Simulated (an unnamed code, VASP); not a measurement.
**Two plane-wave programs on SiO2**

```
CELL_PARAMETERS angstrom
-2.38858 2.41461 3.76976
2.37049 -2.34789 3.71597
2.42111 2.38041 -3.72745
ATOMIC_POSITIONS crystal
Si 0.96925 0.99777 0.99925
Si 0.72661 0.28977 0.53905
O 0.95001 0.63833 0.84845
O 0.36643 0.23309 0.36250
O 0.73752 0.12181 0.13937
O 0.88227 0.01968 0.64493
```

Change from the starting cell: kmesh displaced: [4, 4, 6] Gamma-centred.

Alike in both runs: task single point; functional PBE; k mesh 4 × 4 × 6; occupations gaussian, width 0.02 eV; no spin polarisation.

|  | VASP | unnamed code |
| --- | --- | --- |
| version | VASP 6.6.1 | unnamed code |
| potentials or method | VASP PAW PBE potentials, release 64 (Si, O), cutoff 520 eV | scalar-relativistic, plane waves, PAW |
| valence electrons in the cell | 32 | 32 |

The unnamed code gave:

| Item | Value |
| --- | --- |
| gap on the k mesh at the Fermi level (eV) | 5.65 |
| least direct gap on the mesh (eV) | 5.65 |
| pressure (GPa) | 11.5 |
| traceless stress, the component that is largest in VASP (GPa) | 12.71 |
| rms of the force components (eV/Å) | 2.909 |

Question: Which values does VASP return?

Answer: gap on the k mesh at the Fermi level (eV): 5.65; least direct gap on the mesh (eV): 5.65; pressure (GPa): 11.6; traceless stress, the component that is largest in VASP (GPa): 12.66; rms of the force components (eV/Å): 2.919.

Atom by atom the forces differ by 0.031 eV/Å (rms over components).

Time and hardware:

- unnamed code: 10 s of wall time on 1 thread of an Arm Neoverse V2, started by `dft run input.yaml --threads 1 --pin off --max-ram 2560MiB --backend cpu --events-out ev --progress --plain --runs-dir out`.

Each time is that of a single run on a host shared with other jobs, which can slow it. A time includes anything else that the run computed. The unnamed code was a development build. These times show the scale of the cost.
